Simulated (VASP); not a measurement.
GaSe2: single point with PBE

Crystal: GaSe2.

```xyz
3
Lattice="0.0000 3.2452 3.2452 3.2452 0.0000 3.2452 3.2452 3.2452 0.0000" Properties=species:S:1:pos:R:3 pbc="T T T"
Ga    0.0000    0.0000    0.0000
Se    1.6226    1.6226    1.6226
Se    4.8678    4.8678    4.8678
```

```yaml
Program: VASP 6.6.1
Task: single point
Functional: PBE
Potentials_or_basis: VASP PAW PBE potentials, release 64 (Ga_d, Se)
Cutoff: 500 eV
k_mesh: 6 × 6 × 6
Occupations: gaussian, width 0.1 eV
Spin: no spin polarisation
Dipole_correction: no
Further_INCAR_settings: ALGO = Normal; EDIFF = 1e-06; NBANDS = 20
```

```
Pressure               : 0.4 GPa
Band gap on the k mesh : zero (an odd number of electrons rules out a gap without spin polarisation)
```

Levels at points of the mesh, in eV from the Fermi level:
```csv
k point,band 9,band 10,band 11,band 12,band 13,band 14,band 15,band 16,band 17,band 18
"(0.00, 0.00, 0.00)",-3.14,-3.14,-2.30,-1.09,-1.09,-1.09,2.49,2.49,2.49,6.18
"(0.50, 0.00, 0.00)",-3.18,-3.18,-2.90,-2.26,-2.26,1.89,5.04,5.04,7.06,7.23
"(0.50, 0.50, 0.00)",-4.92,-4.92,-0.89,0.50,0.50,1.18,3.98,6.55,6.55,7.19
```

Run time: 22 s on 1 thread of Intel Xeon 8481C (shared host), peak memory 0.2 GiB.

Caveat: an odd number of electrons without spin polarisation forces a metal; a magnetic or distorted state may lie lower.
